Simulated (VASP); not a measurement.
Input of a VASP 6.6.1 run:

The input INCAR:

```
PREC     = Accurate       # precision mode
ENCUT    = 520            # plane-wave cutoff, eV
EDIFF    = 1E-6           # SCF threshold, eV
ISMEAR   = 0              # smearing method
SIGMA    = 0.05           # smearing width, eV
LREAL    = F              # projectors in reciprocal space
LASPH    = T              # aspherical terms in the spheres
NELM     = 120            # most SCF steps
ALGO     = Normal         # electronic algorithm
ISIF     = 2              # what is computed and relaxed
LWAVE    = F              # write WAVECAR
LCHARG   = T              # write CHGCAR
LDIPOL   = T            
IDIPOL   = 3            
DIPOL    = 0.5 0.5 0.496
GGA      = PE             # functional
LELF     = T              # ELF
LVHAR    = T            
LVACPOTAV= T            
NBANDS   = 27             # bands
GGA_COMPAT= F            
NELMDL   = -8
```

File KPOINTS:

```
regular mesh
0
Gamma
  9 9 1
```

Contents of POSCAR:

```
Ca2O3
1.0
    3.4159757506      0.0000000000      0.0000000000
   -1.7079878753      2.9583217787      0.0000000000
    0.0000000000      0.0000000000     19.5782650418
O Ca
3 2
Direct
    0.3333333333      0.6666666667      0.3575393420
    0.0000000000      0.0000000000      0.4941054034
    0.6666666667      0.3333333333      0.6223076061
    0.6666666667      0.3333333333      0.4287696710
    0.3333333333      0.6666666667      0.5770862953
```

Potentials or basis: VASP PAW PBE potentials, release 64 (O, Ca_sv).

Launch:

```sh
$ cat potpaw_PBE.64/O/POTCAR potpaw_PBE.64/Ca_sv/POTCAR > POTCAR
$ mpirun -np 1 vasp_std > vasp.out
```

**Question.** Predict the band gap on the k mesh.

**Answer.** Zero (bands 19 and 20 overlap by 0.24 eV).

**Question.** What does it give for the largest force?

**Answer.** 1.358 eV/Å.

Forces in eV/Å, atoms in the order of the input:
```
O    0.000  0.000  1.291
O    0.000  0.000  0.039
O    0.000  0.000  0.078
Ca   0.000  0.000 -1.358
Ca   0.000  0.000 -0.050
```

Cost: the PBE single point behind this (5 atoms in its input) took 5.3 min on one MPI rank of Intel Xeon 8481C. The host was shared, so the time is rough.
